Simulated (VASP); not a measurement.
Sn2GeO2:

```
Sn Ge O
1.0
     5.20113    0.00000    0.00000
    -2.60057    4.50431    0.00000
     0.00000    0.00000    4.38734
Sn Ge O
2 1 2
Direct
  0.33333 0.66667 0.23440
  0.66667 0.33333 0.23440
  0.00000 0.00000 0.51326
  0.33333 0.66667 0.70411
  0.66667 0.33333 0.70411
```

The cell was generated, and may not be a known phase.

| Quantity | Value |
| --- | --- |
| Program | VASP 6.6.1 |
| Task | relaxation of cell and atoms |
| Functional | PBE |
| Potentials or basis | VASP PAW PBE potentials, release 64 (Sn_d, Ge_d, O) |
| Cutoff | 600 eV |
| k mesh | 3 × 3 × 3 |
| Occupations | gaussian, width 0.15 eV |
| Spin | no spin polarisation |

At the start: pressure -5.0 GPa; volume 20.56 Å³/atom.

Problem. How do energy, volume and symmetry change on relaxing?

Solution. Over 16 steps the energy falls by 92.4 meV/atom and the volume is 19.46 Å³/atom (-5.3 %); space group P6mm (No. 183, to 0.1 Å) before and after.

The path:
| step | energy change (eV) | largest force (eV/Å) | pressure (GPa) | volume (Å³) |
| --- | --- | --- | --- | --- |
| 1 | 0.0000 | 0.9641 | -4.95 | 102.78 |
| 2 | -0.3764 | 1.1061 | 2.23 | 93.53 |
| 3 | -0.3763 | 1.1036 | 2.26 | 93.50 |
| 4 | -0.2934 | 1.7050 | 3.77 | 93.09 |
| 5 | -0.4363 | 0.1466 | 2.18 | 93.33 |
| 6 | -0.4422 | 0.0937 | -1.39 | 96.40 |
| 7 | -0.4531 | 0.0926 | 0.12 | 95.00 |
| 8 | -0.4542 | 0.1019 | 0.05 | 95.21 |
| 9 | -0.4544 | 0.1056 | 0.03 | 95.30 |
| 10 | -0.4555 | 0.1092 | 0.02 | 95.45 |
| 11 | -0.4579 | 0.1186 | 0.02 | 95.90 |
| 12 | -0.4585 | 0.1450 | 0.07 | 96.81 |
| 13 | -0.4590 | 0.1249 | 0.05 | 96.42 |
| 14 | -0.4595 | 0.1193 | 0.00 | 96.51 |
| 15 | -0.4607 | 0.1023 | -0.13 | 96.77 |
| 16 | -0.4622 | 0.0732 | -0.38 | 97.30 |

Final structure:
```
Sn Ge O
1.0
     5.22385    0.00000    0.00000
    -2.61193    4.52399    0.00000
     0.00000    0.00000    4.11714
Sn Ge O
2 1 2
Direct
  0.33333 0.66667 0.22258
  0.66667 0.33333 0.22258
  0.00000 0.00000 0.49262
  0.33333 0.66667 0.72626
  0.66667 0.33333 0.72626
```

Caveat: the k points lie up to 0.51 Å⁻¹ apart in the final cell; the relaxation stopped at a loose force limit of 0.08 eV/Å, so its end isn't a converged minimum.

Cost: the PBE cell relaxation behind this (5 atoms in its input) took 7.8 min (wall time) on one MPI rank of Intel Xeon (Emerald Rapids). The command was `mpirun -np 1 vasp_std > vasp.out`. The host was shared, so the time is rough.
